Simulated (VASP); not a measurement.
# In3O (P-6m2) in VASP: single point with PBE

Aim: the single point of In3O with PBE.

Everything below comes from runs of VASP 6.6.1. Logs are shortened: lines on timing, memory, paths and dates and some standing lists are left out, and cuts for length are marked.

## Step 1: The cell of the first run

The structure is hexagonal, space group P-6m2 (No. 187). The conventional cell has a = 3.350 Å, b = 3.350 Å, c = 8.779 Å, α = 90.00°, β = 90.00°, γ = 120.00°. In (site symmetry 3m) has 3 O at 2.50 Å and 10 In at 3.17 to 3.41 Å within 3.5 Å. In (site symmetry -6m2) has 12 In at 3.35 to 3.41 Å and 2 O at 4.39 Å within 4.4 Å. O (site symmetry -6m2) has 6 In at 2.50 Å and 6 O at 3.35 Å within 3.4 Å.

The cell was generated, and may not be a known phase.

## Step 2: Single point, PBE

Input file INCAR:

```
SYSTEM = In3O
ALGO = Normal
EDIFF = 1E-6
ENCUT = 600
GGA = PE
GGA_COMPAT = .False.
ISIF = 2
ISMEAR = 0
LASPH = .True.
LCHARG = .False.
LREAL = .False.
LWAVE = .False.
NBANDS = 30
NELM = 120
PREC = Accurate
SIGMA = 0.2
```

Input file KPOINTS:

```
k-points
0
Gamma
  7 7 3
  0 0 0
```

Input file POSCAR:

```
In3O
1.0
    3.3497850728      0.0000000000      0.0000000000
   -1.6748925364      2.9009989703      0.0000000000
    0.0000000000      0.0000000000      8.7794667151
In O
3 1
Direct
    0.0000000000      0.0000000000      0.6802857601
    0.0000000000      0.0000000000      0.3197142399
    0.3333333333      0.6666666667      0.0000000000
    0.3333333333      0.6666666667      0.5000000000
```

Potentials or basis: VASP PAW PBE potentials, release 64 (In_d, O).

Command:

```console
$ cat potpaw_PBE.64/In_d/POTCAR potpaw_PBE.64/O/POTCAR > POTCAR
$ mpirun -np 1 vasp_std > vasp.out
```

OUTCAR:

```text
SYSTEM = In3O
   EDIFF = 1E-6
   ENCUT = 600
   GGA = PE
   ISIF = 2
   ISMEAR = 0
   LASPH = .True.
   LREAL = .False.
   NELM = 120
   PREC = Accurate

 ion  position               nearest neighbor table
   1  0.000  0.000  0.680-   4 2.50   4 2.50   4 2.50   2 3.17   3 3.41   3 3.41   3 3.41
   2  0.000  0.000  0.320-   4 2.50   4 2.50   4 2.50   1 3.17   3 3.41   3 3.41   3 3.41
   3  0.333  0.667  0.000-   1 3.41   2 3.41   1 3.41   2 3.41   1 3.41   2 3.41
   4  0.333  0.667  0.500-   1 2.50   2 2.50   1 2.50   2 2.50   1 2.50   2 2.50

  LATTYP: Found a hexagonal cell.
 ALAT       =     3.3497850728
 C/A-ratio  =     2.6209044832

  Lattice vectors:

 A1 = (   3.3497850728,   0.0000000000,   0.0000000000)
 A2 = (  -1.6748925364,   2.9009989703,   0.0000000000)
 A3 = (   0.0000000000,   0.0000000000,   8.7794667151)

Analysis of symmetry for initial positions (statically):
=====================================================================
 Subroutine PRICEL returns:
 Original cell was already a primitive cell.

 Routine SETGRP: Setting up the symmetry group for a
 hexagonal supercell.

 Subroutine GETGRP returns: Found 12 space group operations
 (whereof 12 operations were pure point group operations)
 out of a pool of 24 trial point group operations.

The static configuration has the point symmetry D_3h.

Analysis of symmetry for dynamics (positions and initial velocities):
=====================================================================
 Subroutine PRICEL returns:
 Original cell was already a primitive cell.

 Routine SETGRP: Setting up the symmetry group for a
 hexagonal supercell.

 Subroutine GETGRP returns: Found 12 space group operations
 (whereof 12 operations were pure point group operations)
 out of a pool of 24 trial point group operations.

The dynamic configuration has the point symmetry D_3h.

 Subroutine INISYM returns: Found 12 space group operations
 (whereof 12 operations are pure point group operations),
 and found     1 'primitive' translations

----------------------------------------------------------------------------------------

                                     Primitive cell

  volume of cell :      85.3164

  direct lattice vectors                    reciprocal lattice vectors
     3.349785073  0.000000000  0.000000000     0.298526615  0.172354422  0.000000000
    -1.674892536  2.900998970  0.000000000     0.000000000  0.344708843  0.000000000
     0.000000000  0.000000000  8.779466715     0.000000000  0.000000000  0.113902135

  length of vectors
     3.349785073  3.349785073  8.779466715     0.344708843  0.344708843  0.113902135

  position of ions in fractional coordinates (direct lattice)
     0.000000000  0.000000000  0.680285760
     0.000000000  0.000000000  0.319714240
     0.333333333  0.666666667  0.000000000
     0.333333333  0.666666667  0.500000000

  ion indices of the primitive-cell ions
   primitive index   ion index
                 1           1
                 2           2
                 3           3
                 4           4

----------------------------------------------------------------------------------------

 KPOINTS: k-points

Automatic generation of k-mesh.
 Grid dimensions read from file:
 generate k-points for:    7    7    3

 Generating k-lattice:

  Cartesian coordinates                     Fractional coordinates (reciprocal lattice)
     0.042646659  0.024622060  0.000000000     0.142857143  0.000000000  0.000000000
     0.000000000  0.049244120  0.000000000     0.000000000  0.142857143  0.000000000
     0.000000000  0.000000000  0.037967378     0.000000000  0.000000000  0.333333333

  Length of vectors
     0.049244120  0.049244120  0.037967378

  Shift w.r.t. Gamma in fractional coordinates (k-lattice)
     0.000000000  0.000000000  0.000000000

 Subroutine IBZKPT returns following result:
 ===========================================

 Found     16 irreducible k-points:

 Following reciprocal coordinates:
            Coordinates               Weight
  0.000000  0.000000  0.000000      1.000000
  0.142857  0.000000  0.000000      6.000000
  0.285714 -0.000000  0.000000      6.000000
  0.428571  0.000000  0.000000      6.000000
  0.142857  0.142857  0.000000      6.000000
  0.285714  0.142857  0.000000     12.000000
[... 8 lines left out ...]
  0.428571  0.142857  0.333333     12.000000
  0.285714  0.285714  0.333333     12.000000
   k-points           NKPTS =     16   k-points in BZ     NKDIM =     16   number of bands    NBANDS=     30
   number of dos      NEDOS =    301   number of ions     NIONS =      4
   total plane-waves  NPLWV =  54880
   dimension x,y,z NGX =    28 NGY =   28 NGZ =   70
   dimension x,y,z NGXF=    56 NGYF=   56 NGZF=  140
   ions per type =               3   1
   NGX,Y,Z   is equivalent  to a cutoff of  13.90, 13.90, 13.26 a.u.
   NGXF,Y,Z  is equivalent  to a cutoff of  27.79, 27.79, 26.51 a.u.
 SYSTEM =  In3O
   PREC   = accura    normal or accurate (medium, high low for compatibility)
   ISTART =      0    job   : 0-new  1-cont  2-samecut
   ICHARG =      2    charge: 1-file 2-atom 10-const
   ISPIN  =      1    spin polarized calculation?
   LNONCOLLINEAR =      F non collinear calculations
   LSORBIT =      F    spin-orbit coupling
   LASPH  =      T    aspherical Exc in radial PAW
   ENCUT  =  600.0 eV  44.10 Ry    6.64 a.u.   6.69  6.69 17.53*2*pi/ulx,y,z
   NELM   =    120;   NELMIN=  2; NELMDL= -5     # of ELM steps
   EDIFF  = 0.1E-05   stopping-criterion for ELM
   LREAL  =      F    real-space projection
   EDIFFG = 0.1E-04   stopping-criterion for IOM
   NSW    =      0    number of steps for IOM
   IBRION =     -1    ionic relax: 0-MD 1-quasi-New 2-CG
   NFREE  =      0    steps in history (QN), initial steepest desc. (CG)
   ISIF   =      2    stress and relaxation
   ISYM   =      2    0-nonsym 1-usesym 2-fastsym
   POTIM  = 0.5000    time-step for ionic-motion
   TEBEG  =    0.0;   TEEND  =   0.0 temperature during run
   PSTRESS=    0.0 pullay stress
   NELECT =      45.0000    total number of electrons
   NUPDOWN=      -1.0000    fix difference up-down
   EMIN   =  10.00;   EMAX   =-10.00  energy-range for DOS
   EFERMI =   0.00;   METHOD = LEGACY
   ISMEAR =     0;   SIGMA  =   0.20  broadening in eV -4-tet -1-fermi 0-gaus
   EFERMI_NEDOS =   21; number of points for ismear=-14 and -15
   IALGO  =     38    algorithm
   IMIX   =      4    mixing-type and parameters
     AMIX     =   0.40;   BMIX     =  1.00
     AMIX_MAG =   1.60;   BMIX_MAG =  1.00
  volume/ion in A,a.u.               =      21.33       143.94
  Fermi-wavevector in a.u.,A,eV,Ry     =   1.322721  2.499579 23.804614  1.749590
  Thomas-Fermi vector in A             =   2.452381
   LORBIT       =      0    0 simple, 1 ext, 2 COOP (PROOUT), +10 PAW based schemes
   GGA     = PE    functional components
   LHFCALC =     F    Hartree Fock is set to
   AEXX    =    0.0000 exact exchange contribution
   IVDW    =     0    specifies the selected vdW correction
   LEPSILON=     F    determine dielectric tensor
   LRPA    =     F    only Hartree local field effects (RPA)
 non-spin polarized calculation
 Gauss-broadening in eV      SIGMA  =   0.20
  energy-cutoff  :      600.00
  volume of cell :       85.32
 maximum number of plane-waves:      2885
 NGX is ok and might be reduce to    28
   NGX = 13   NGY = 13   NGZ = 35

 number of electron      44.9999998 magnetization

 Free energy of the ion-electron system (eV)
  ---------------------------------------------------
  ext. energy  EPLUGINS =         0.00000000
  ---------------------------------------------------
  free energy    TOTEN  =       -14.39216188 eV

  energy without entropy =      -14.36407299  energy(sigma->0) =      -14.37811743

 E-fermi :   7.3861     XC(G=0): -10.3656

 val. band max:        7.3295962326   @ k =   0.4286   0.0000   0.0000
 cond. band min:       7.5683321359   @ k =   0.2857   0.1429   0.3333
 fundamental gap:      0.2387359033
 Fermi energy:         7.3860841701

 k-point     1 :       0.0000    0.0000    0.0000
  band No.  band energies     occupation
      1     -11.2521      2.00000
      2      -7.5400      2.00000
      3      -7.4043      2.00000
      4      -7.4043      2.00000
      5      -7.3832      2.00000
      6      -7.3832      2.00000
[... 22 lines left out ...]
     29      16.9612      0.00000
     30      17.2530      0.00000

 k-point     2 :       0.1429    0.0000    0.0000
  band No.  band energies     occupation
      1     -11.1993      2.00000
      2      -7.5175      2.00000
      3      -7.4073      2.00000
      4      -7.4067      2.00000
      5      -7.3516      2.00000
      6      -7.3461      2.00000
[... 22 lines left out ...]
     29      16.0099      0.00000
     30      16.9733      0.00000

 k-point     3 :       0.2857   -0.0000    0.0000
  band No.  band energies     occupation
      1     -11.0826      2.00000
      2      -7.5174      2.00000
      3      -7.4646      2.00000
      4      -7.4074      2.00000
      5      -7.3585      2.00000
      6      -7.3221      2.00000
[... 22 lines left out ...]
     29      14.4132      0.00000
     30      15.7365      0.00000

 k-point     4 :       0.4286    0.0000    0.0000
  band No.  band energies     occupation
      1     -10.9913      2.00000
      2      -7.5504      2.00000
      3      -7.5107      2.00000
      4      -7.4117      2.00000
      5      -7.3894      2.00000
      6      -7.3696      2.00000
[... 352 lines left out ...]
     29      13.1161      0.00000
     30      13.9307      0.00000

 k-point    15 :       0.4286    0.1429    0.3333
  band No.  band energies     occupation
      1     -10.9657      2.00000
      2      -7.5010      2.00000
      3      -7.4687      2.00000
      4      -7.4065      2.00000
      5      -7.3997      2.00000
      6      -7.3499      2.00000
[... 22 lines left out ...]
     29      12.9087      0.00000
     30      13.0688      0.00000

 k-point    16 :       0.2857    0.2857    0.3333
  band No.  band energies     occupation
      1     -10.9539      2.00000
      2      -7.4517      2.00000
      3      -7.4312      2.00000
      4      -7.3790      2.00000
      5      -7.3511      2.00000
      6      -7.3280      2.00000
[... 22 lines left out ...]
     29      11.6987      0.00000
     30      13.5349      0.00000

------------------------ aborting loop because EDIFF is reached ----------------------------------------

  FORCE on cell =-STRESS in cart. coord.  units (eV):
  Direction    XX          YY          ZZ          XY          YZ          ZX
  --------------------------------------------------------------------------------------
  -------------------------------------------------------------------------------------
  Total       -0.0457617     -0.0457617      0.1262818      0.0000000      0.0000000     -0.0000000
  in kB       -0.8593693     -0.8593693      2.3714752      0.0000000      0.0000000     -0.0000000
  external PRESSURE =       0.2175788 kB  Pullay stress =       0.0000000 kB

 VOLUME and BASIS-vectors are now :
 -----------------------------------------------------------------------------
  energy-cutoff  :      600.00
  volume of cell :       85.32
      direct lattice vectors                 reciprocal lattice vectors
     3.349785073  0.000000000  0.000000000     0.298526615  0.172354422  0.000000000
    -1.674892536  2.900998970  0.000000000     0.000000000  0.344708843  0.000000000
     0.000000000  0.000000000  8.779466715     0.000000000  0.000000000  0.113902135

 POSITION                                       TOTAL-FORCE (eV/Angst)
 -----------------------------------------------------------------------------------
      0.00000      0.00000      5.97255         0.000000     -0.000000     -0.002450
      0.00000      0.00000      2.80692         0.000000     -0.000000      0.002450
     -0.00000      1.93400      0.00000         0.000000      0.000000      0.000000
     -0.00000      1.93400      4.38973        -0.000000     -0.000000      0.000000
 -----------------------------------------------------------------------------------
    total drift:                               -0.000000     -0.000000     -0.000000

  FREE ENERGIE OF THE ION-ELECTRON SYSTEM (eV)
  ---------------------------------------------------
  free  energy   TOTEN  =       -14.3921618785 eV

  energy  without entropy=      -14.3640729895  energy(sigma->0) =      -14.37811743
```

It took 73 s on 1 thread of Intel Xeon 8481C, shared host; peak memory 0.23 GiB.

Results:

```
Free energy            : -14.3922 eV
Pressure               : 0.0 GPa
Band gap on the k mesh : zero (an odd number of electrons rules out a gap without spin polarisation)
```

Forces in eV/Å, atoms in the order of the input:
```
In   0.000  0.000 -0.002
In   0.000  0.000  0.002
In   0.000  0.000  0.000
O    0.000  0.000  0.000
```

Caveat: spin-orbit coupling is left out, which moves the levels of the heavy elements.

The gap in the log of VASP goes by the Fermi energy; the results here count the filled bands.